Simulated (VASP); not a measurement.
SnSe2: single point with r2SCAN

SnSe2:

```
CELL_PARAMETERS angstrom
1.89501 1.09409 6.02691
-1.89501 1.09409 6.02691
0.00000 -2.18817 6.02691
ATOMIC_POSITIONS crystal
Sn 0.98967 0.02775 0.98000
Se 0.48586 0.36114 0.44049
Se 0.19622 0.26369 0.25612
```

- Program: VASP 6.6.1
- Task: single point
- Functional: r2SCAN
- Potentials or basis: VASP PAW PBE potentials, release 64 (Sn_d, Se)
- Cutoff: 520 eV
- k mesh: 4 × 4 × 4
- Occupations: fermi-dirac, width 0.086 eV
- Spin: no spin polarisation
- Dipole correction: no
- Further INCAR settings: ALGO = Normal; EDIFF = 1e-06; NBANDS = 20

```json
{
  "Pressure": "2.1 GPa",
  "Largest force": "0.525 eV/Å",
  "Band gap on the k mesh": "zero (bands 13 and 14 overlap by 0.10 eV)"
}
```

Forces on the atoms (eV/Å):
```
Sn   0.374 -0.314  0.009
Se  -0.151 -0.099 -0.246
Se  -0.223  0.413  0.237
```

Stress tensor (GPa, compression positive):
```
 2.78  0.77  1.84
 0.77  3.03 -1.01
 1.84 -1.01  0.61
```

Levels at points of the mesh, in eV from the Fermi level:
```
           k point  band 9  band 10  band 11  band 12  band 13  band 14  band 15  band 16  band 17  band 18
(0.00, 0.00, 0.00)   -1.56    -1.23    -1.05    -0.73    -0.36    -0.04     3.73     4.27     4.82     7.72
(0.50, 0.00, 0.00)   -5.07    -4.12    -2.64    -2.27    -1.63     0.74     2.45     4.05     5.78     7.78
(0.00, 0.50, 0.00)   -5.32    -3.75    -2.73    -1.86    -0.93    -0.04     1.55     3.98     5.80     7.63
(0.00, 0.00, 0.50)   -5.28    -4.14    -2.58    -1.71    -1.36     0.56     2.19     3.67     6.32     7.46
(0.50, 0.50, 0.00)   -5.34    -3.79    -2.89    -2.11    -0.92     0.82     2.89     3.96     4.66     6.84
(0.50, 0.00, 0.50)   -4.89    -3.96    -3.19    -2.43    -0.90     0.89     2.90     3.55     4.39     6.57
(0.00, 0.50, 0.50)   -5.52    -3.68    -3.01    -1.43    -0.80     0.43     2.31     4.29     4.36     6.57
(0.50, 0.50, 0.50)   -3.52    -1.87    -1.24    -0.40    -0.29     1.71     3.57     3.93     4.32     6.45
```

Wall time 14 min on 1 thread of Intel Xeon 8259CL, with other jobs on the host, peak memory 0.36 GiB.

Caveat: the k points lie up to 0.49 Å⁻¹ apart; the atoms stand as in a frame of molecular dynamics; semilocal functionals underestimate gaps, and a narrow one can read as zero; the PAW data sets were made with another functional, which shifts forces and pressure a little; spin-orbit coupling is left out, which moves the levels of the heavy elements.
